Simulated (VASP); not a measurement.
# Pt (Fm-3m) in VASP: a series of runs

Runs on Pt. Level: PBE. Tasks: single point, relaxation of cell and atoms.

Program: VASP 6.6.1. These are calculated values, not measurements. Logs are shortened: lines on timing, memory, paths and dates and some standing lists are left out, and cuts for length are marked.

## 1. The cell of the first run

Symmetry: Fm-3m, No. 225, cubic system. Conventional cell: a = 4.050 Å, b = 4.050 Å, c = 4.050 Å, α = 90.00°, β = 90.00°, γ = 90.00°. Within 3.8 Å of Pt (site symmetry m-3m) lie 12 Pt at 2.86 Å.

## 2. Single point, PBE (equal strain along all axes, cell held: +2.0 %)

The input, INCAR:

```
PREC = Accurate
ENCUT = 520
EDIFF = 1E-7
ISMEAR = 0
SIGMA = 0.1
LREAL = F
LASPH = T
NELM = 80
ALGO = Fast
ISIF = 2
LWAVE = F
LCHARG = F
GGA = PE
NBANDS = 17
```

The input, KPOINTS:

```
regular mesh
0
Gamma
  18 18 14
```

The input, POSCAR:

```
Pt
1.0
    2.0247561550      2.0247561550      0.0000000000
   -2.0247561550      2.0247561550      0.0000000000
    0.0000000000      0.0000000000      4.0495123099
Pt
2
Direct
    0.0000000000      0.0000000000      0.0000000000
    0.5000000000      0.5000000000      0.5000000000
```

Potentials or basis: VASP PAW PBE potentials, release 64 (Pt).

Command:

```
> cat potpaw_PBE.64/Pt/POTCAR > POTCAR
> mpirun -np 1 vasp_std > vasp.out
```

OUTCAR:

```text
PREC = Accurate
   ENCUT = 520
   EDIFF = 1E-7
   ISMEAR = 0
   LREAL = F
   LASPH = T
   NELM = 80
   ISIF = 2
   GGA = PE

 ion  position               nearest neighbor table
   1  0.000  0.000  0.000-   2 2.86   2 2.86   2 2.86   2 2.86   2 2.86   2 2.86   2 2.86   2 2.86

   2  0.500  0.500  0.500-   1 2.86   1 2.86   1 2.86   1 2.86   1 2.86   1 2.86   1 2.86   1 2.86

  LATTYP: Found a simple tetragonal cell.
 ALAT       =     2.8634376149
 C/A-ratio  =     1.4142135623

  Lattice vectors:

 A1 = (   2.0247561550,   2.0247561550,   0.0000000000)
 A2 = (  -2.0247561550,   2.0247561550,   0.0000000000)
 A3 = (   0.0000000000,   0.0000000000,   4.0495123099)

Analysis of symmetry for initial positions (statically):
=====================================================================
 Subroutine PRICEL returns following result:

  LATTYP: Found a face centered cubic cell.
 ALAT       =     4.0495123100

  Lattice vectors:

 A1 = (   0.0000000000,  -2.0247561550,  -2.0247561550)
 A2 = (   2.0247561550,   0.0000000000,  -2.0247561549)
 A3 = (   2.0247561550,  -2.0247561550,  -0.0000000000)

   2 primitive cells build up your supercell.

 Routine SETGRP: Setting up the symmetry group for a
 simple tetragonal supercell.

 Subroutine GETGRP returns: Found 16 space group operations
 (whereof 16 operations were pure point group operations)
 out of a pool of 16 trial point group operations.

The static configuration has the point symmetry D_4h.

Analysis of symmetry for dynamics (positions and initial velocities):
=====================================================================
 Subroutine PRICEL returns following result:

  LATTYP: Found a face centered cubic cell.
 ALAT       =     4.0495123100

  Lattice vectors:

 A1 = (   0.0000000000,  -2.0247561550,  -2.0247561550)
 A2 = (   2.0247561550,   0.0000000000,  -2.0247561549)
 A3 = (   2.0247561550,  -2.0247561550,  -0.0000000000)

   2 primitive cells build up your supercell.

 Routine SETGRP: Setting up the symmetry group for a
 simple tetragonal supercell.

 Subroutine GETGRP returns: Found 16 space group operations
 (whereof 16 operations were pure point group operations)
 out of a pool of 16 trial point group operations.

The dynamic configuration has the point symmetry D_4h.

 Subroutine INISYM returns: Found 16 space group operations
 (whereof 16 operations are pure point group operations),
 and found     2 'primitive' translations

----------------------------------------------------------------------------------------

                                     Primitive cell

  volume of cell :      16.6015

  direct lattice vectors                    reciprocal lattice vectors
     0.000000000 -2.024756155 -2.024756155    -0.246943316 -0.246943316 -0.246943316
     2.024756155  0.000000000 -2.024756155     0.246943316  0.246943316 -0.246943316
     2.024756155 -2.024756155 -0.000000000     0.246943316 -0.246943316  0.246943316

  length of vectors
     2.863437615  2.863437615  2.863437615     0.427718371  0.427718371  0.427718371

  position of ions in fractional coordinates (direct lattice)
     0.000000000  0.000000000  0.000000000

  ion indices of the primitive-cell ions
   primitive index   ion index
                 1           1

----------------------------------------------------------------------------------------

 KPOINTS: regular mesh

Automatic generation of k-mesh.
 Grid dimensions read from file:
 generate k-points for:   18   18   14

 Generating k-lattice:

  Cartesian coordinates                     Fractional coordinates (reciprocal lattice)
     0.013719073  0.013719073  0.000000000     0.055555556  0.000000000  0.000000000
    -0.013719073  0.013719073  0.000000000     0.000000000  0.055555556  0.000000000
     0.000000000  0.000000000  0.017638808     0.000000000  0.000000000  0.071428571

  Length of vectors
     0.019401699  0.019401699  0.017638808

  Shift w.r.t. Gamma in fractional coordinates (k-lattice)
     0.000000000  0.000000000  0.000000000

 Subroutine IBZKPT returns following result:
 ===========================================

 Found    440 irreducible k-points:

 Following reciprocal coordinates:
            Coordinates               Weight
  0.000000  0.000000  0.000000      1.000000
  0.055556  0.000000  0.000000      4.000000
  0.111111  0.000000  0.000000      4.000000
  0.166667  0.000000  0.000000      4.000000
  0.222222  0.000000  0.000000      4.000000
  0.277778  0.000000  0.000000      4.000000
[... 16 lines left out ...]
  0.277778  0.111111  0.000000      8.000000
  0.333333  0.111111  0.000000      8.000000
 [... further k-points ...]
   k-points           NKPTS =    440   k-points in BZ     NKDIM =    440   number of bands    NBANDS=     17
   number of dos      NEDOS =    301   number of ions     NIONS =      2
   total plane-waves  NPLWV =  17280
   dimension x,y,z NGX =    24 NGY =   24 NGZ =   30
   dimension x,y,z NGXF=    48 NGYF=   48 NGZF=   60
   ions per type =               2
   NGX,Y,Z   is equivalent  to a cutoff of  13.93, 13.93, 12.32 a.u.
   NGXF,Y,Z  is equivalent  to a cutoff of  27.87, 27.87, 24.63 a.u.
 SYSTEM =  unknown system
   PREC   = accura    normal or accurate (medium, high low for compatibility)
   ISTART =      0    job   : 0-new  1-cont  2-samecut
   ICHARG =      2    charge: 1-file 2-atom 10-const
   ISPIN  =      1    spin polarized calculation?
   LNONCOLLINEAR =      F non collinear calculations
   LSORBIT =      F    spin-orbit coupling
   LASPH  =      T    aspherical Exc in radial PAW
   ENCUT  =  520.0 eV  38.22 Ry    6.18 a.u.   5.32  5.32  7.53*2*pi/ulx,y,z
   NELM   =     80;   NELMIN=  2; NELMDL= -5     # of ELM steps
   EDIFF  = 0.1E-06   stopping-criterion for ELM
   LREAL  =      F    real-space projection
   EDIFFG = 0.1E-05   stopping-criterion for IOM
   NSW    =      0    number of steps for IOM
   IBRION =     -1    ionic relax: 0-MD 1-quasi-New 2-CG
   NFREE  =      0    steps in history (QN), initial steepest desc. (CG)
   ISIF   =      2    stress and relaxation
   ISYM   =      2    0-nonsym 1-usesym 2-fastsym
   POTIM  = 0.5000    time-step for ionic-motion
   TEBEG  =    0.0;   TEEND  =   0.0 temperature during run
   PSTRESS=    0.0 pullay stress
   NELECT =      20.0000    total number of electrons
   NUPDOWN=      -1.0000    fix difference up-down
   EMIN   =  10.00;   EMAX   =-10.00  energy-range for DOS
   EFERMI =   0.00;   METHOD = LEGACY
   ISMEAR =     0;   SIGMA  =   0.10  broadening in eV -4-tet -1-fermi 0-gaus
   EFERMI_NEDOS =   21; number of points for ismear=-14 and -15
   IALGO  =     68    algorithm
   IMIX   =      4    mixing-type and parameters
     AMIX     =   0.40;   BMIX     =  1.00
     AMIX_MAG =   1.60;   BMIX_MAG =  1.00
  volume/ion in A,a.u.               =      16.60       112.03
  Fermi-wavevector in a.u.,A,eV,Ry     =   1.382586  2.612708 26.008130  1.911544
  Thomas-Fermi vector in A             =   2.507263
   LORBIT       =      0    0 simple, 1 ext, 2 COOP (PROOUT), +10 PAW based schemes
   GGA     = PE    functional components
   LHFCALC =     F    Hartree Fock is set to
   AEXX    =    0.0000 exact exchange contribution
   IVDW    =     0    specifies the selected vdW correction
   LEPSILON=     F    determine dielectric tensor
   LRPA    =     F    only Hartree local field effects (RPA)
 non-spin polarized calculation
 RMM-DIIS sequential band-by-band and
 Gauss-broadening in eV      SIGMA  =   0.10
  energy-cutoff  :      520.00
  volume of cell :       33.20
 maximum number of plane-waves:       912
 NGX is ok and might be reduce to    24

 number of electron      20.0000000 magnetization

 Free energy of the ion-electron system (eV)
  ---------------------------------------------------
  ext. energy  EPLUGINS =         0.00000000
  ---------------------------------------------------
  free energy    TOTEN  =       -12.12083533 eV

  energy without entropy =      -12.09772023  energy(sigma->0) =      -12.10927778

 E-fermi :   9.5022     XC(G=0): -12.9192

 val. band max:        9.4985584801   @ k =   0.2778   0.1111   0.0714
 cond. band min:       9.5042433505   @ k =   0.1111   0.0000   0.2857
 fundamental gap:      0.0056848704
 Fermi energy:         9.5022175626

 k-point     1 :       0.0000    0.0000    0.0000
  band No.  band energies     occupation
      1       0.3322      2.00000
      2       3.4308      2.00000
      3       3.8325      2.00000
      4       6.2705      2.00000
      5       6.2715      2.00000
      6       6.2715      2.00000
[... 9 lines left out ...]
     16      24.3664      0.00000
     17      28.7209      0.00000

 k-point     2 :       0.0556    0.0000    0.0000
  band No.  band energies     occupation
      1       0.4080      2.00000
      2       3.4843      2.00000
      3       3.8782      2.00000
      4       6.2362      2.00000
      5       6.2974      2.00000
      6       6.3070      2.00000
[... 9 lines left out ...]
     16      24.4763      0.00000
     17      28.4120      0.00000

 k-point     3 :       0.1111    0.0000    0.0000
  band No.  band energies     occupation
      1       0.6320      2.00000
      2       3.6271      2.00000
      3       4.0244      2.00000
      4       6.1372      2.00000
      5       6.3744      2.00000
      6       6.4068      2.00000
[... 9 lines left out ...]
     16      24.7865      0.00000
     17      27.4641      0.00000

 k-point     4 :       0.1667    0.0000    0.0000
  band No.  band energies     occupation
      1       0.9938      2.00000
      2       3.8182      2.00000
      3       4.2852      2.00000
      4       5.9925      2.00000
      5       6.5008      2.00000
      6       6.5370      2.00000
[... 9 lines left out ...]
     16      25.2311      0.00000
     17      26.3942      0.00000
[... 343 lines left out ...]
      1       1.7509      2.00000
      2       4.2712      2.00000
      3       4.7500      2.00000
      4       5.5700      2.00000
      5       6.8028      2.00000
      6       6.8987      2.00000
[... 9 lines left out ...]
     16      25.7141      0.00000
     17      26.0949      0.00000

 k-point    23 :       0.2778    0.1111    0.0000
  band No.  band energies     occupation
      1       2.3065      2.00000
      2       4.5075      2.00000
      3       5.0701      2.00000
      4       5.4039      2.00000
      5       6.4052      2.00000
      6       6.6960      2.00000
[... 9 lines left out ...]
     16      24.5501      0.00000
     17      25.9642      0.00000

 k-point    24 :       0.3333    0.1111    0.0000
  band No.  band energies     occupation
      1       2.9134      2.00000
      2       4.7620      2.00000
      3       5.2699      2.00000
      4       5.2725      2.00000
      5       5.9865      2.00000
      6       6.4755      2.00000
[... 9 lines left out ...]
     16      23.4416      0.00000
     17      25.1441      0.00000

 [... further k-points ...]

------------------------ aborting loop because EDIFF is reached ----------------------------------------

  FORCE on cell =-STRESS in cart. coord.  units (eV):
  Direction    XX          YY          ZZ          XY          YZ          ZX
  --------------------------------------------------------------------------------------
  -------------------------------------------------------------------------------------
  Total       -2.6825339     -2.6825339     -2.6779830      0.0000000      0.0000000      0.0000000
  in kB     -129.4427180   -129.4427180   -129.2231225      0.0000000      0.0000000      0.0000000
  external PRESSURE =    -129.3695195 kB  Pullay stress =       0.0000000 kB

 VOLUME and BASIS-vectors are now :
 -----------------------------------------------------------------------------
  energy-cutoff  :      520.00
  volume of cell :       33.20
      direct lattice vectors                 reciprocal lattice vectors
     2.024756155  2.024756155  0.000000000     0.246943316  0.246943316  0.000000000
    -2.024756155  2.024756155  0.000000000    -0.246943316  0.246943316  0.000000000
     0.000000000  0.000000000  4.049512310     0.000000000  0.000000000  0.246943316

 POSITION                                       TOTAL-FORCE (eV/Angst)
 -----------------------------------------------------------------------------------
      0.00000      0.00000      0.00000        -0.000000      0.000000      0.000000
      0.00000      2.02476      2.02476         0.000000     -0.000000     -0.000000
 -----------------------------------------------------------------------------------
    total drift:                               -0.000000      0.000000     -0.000000

  FREE ENERGIE OF THE ION-ELECTRON SYSTEM (eV)
  ---------------------------------------------------
  free  energy   TOTEN  =       -12.1208353295 eV

  energy  without entropy=      -12.0977202325  energy(sigma->0) =      -12.10927778
```

Wall time 2.7 min (1 thread of Intel Xeon Platinum 8124M at 3.00GHz (Skylake/Cascade Lake), shared host); peak memory 0.31 GiB.

What came out:

* Free energy: -12.1208 eV
* Pressure: -12.9 GPa
* Band gap on the k mesh: zero (bands 10 and 11 overlap by 1.41 eV)

Caveat: the cell differs from its parent crystal (equal strain along all axes, cell held: +2.0 %); the cell stands under tension; spin-orbit coupling is left out, which moves the levels of the heavy elements.

## 3. Single point, PBE (equal strain along all axes, cell held: +3.0 %)

The input, INCAR:

```
PREC     = Accurate       # precision mode
ENCUT    = 520            # plane-wave cutoff, eV
EDIFF    = 1E-6           # SCF threshold, eV
ISMEAR   = 0              # smearing method
SIGMA    = 0.1            # smearing width, eV
LREAL    = F              # projectors in reciprocal space
LASPH    = T              # aspherical terms in the spheres
NELM     = 60             # most SCF steps
ALGO     = Fast           # electronic algorithm
ISIF     = 2              # what is computed and relaxed
LWAVE    = F              # write WAVECAR
LCHARG   = F              # write CHGCAR
GGA      = PE             # functional
NBANDS   = 17             # bands
```

KPOINTS is that of step 2.

The input, POSCAR:

```
Pt
1.0
    2.0446067055      2.0446067055      0.0000000000
   -2.0446067055      2.0446067055      0.0000000000
    0.0000000000      0.0000000000      4.0892134110
Pt
2
Direct
    0.0000000000      0.0000000000      0.0000000000
    0.5000000000      0.5000000000      0.5000000000
```

Potentials or basis: VASP PAW PBE potentials, release 64 (Pt).

Command:

```
> cat potpaw_PBE.64/Pt/POTCAR > POTCAR
> mpirun -np 1 vasp_std > vasp.out
```

Wall time 2.3 min (1 thread of Intel Xeon Platinum 8124M at 3.00GHz (Skylake/Cascade Lake), shared host); peak memory 0.32 GiB.

Results (log left out):

```yaml
Free_energy: -12.0271 eV
Pressure: -17.6 GPa
Band_gap_on_the_k_mesh: zero (bands 10 and 11 overlap by 1.33 eV)
```

Levels at points of the mesh, in eV from the Fermi level:
```csv
k point,band 6,band 7,band 8,band 9,band 10,band 11,band 12,band 13,band 14,band 15
"(0.00, 0.00, 0.00)",-3.08,-1.33,-1.33,-0.01,0.38,0.38,2.04,7.62,10.99,10.99
"(0.50, 0.00, 0.00)",-3.41,-2.05,-2.05,-1.39,-1.39,1.59,1.59,9.93,9.93,11.83
"(0.50, 0.50, 0.00)",-0.01,0.38,0.38,0.38,0.38,2.04,2.04,7.62,7.62,10.99
"(0.00, 0.00, 0.50)",-2.41,-1.72,-1.72,-1.72,-1.72,-0.70,-0.70,16.04,16.04,16.04
"(0.50, 0.00, 0.50)",-3.12,0.02,0.02,0.02,0.02,0.04,0.04,4.95,4.95,14.44
"(0.50, 0.50, 0.50)",-3.70,-1.59,-1.59,0.38,0.38,6.29,6.29,7.70,7.70,7.70
```

Caveat: the cell differs from its parent crystal (equal strain along all axes, cell held: +3.0 %); the cell stands under tension; spin-orbit coupling is left out, which moves the levels of the heavy elements.

(Continued in part 2 of 2.)

The gap in the log of VASP goes by the Fermi energy; the results here count the filled bands.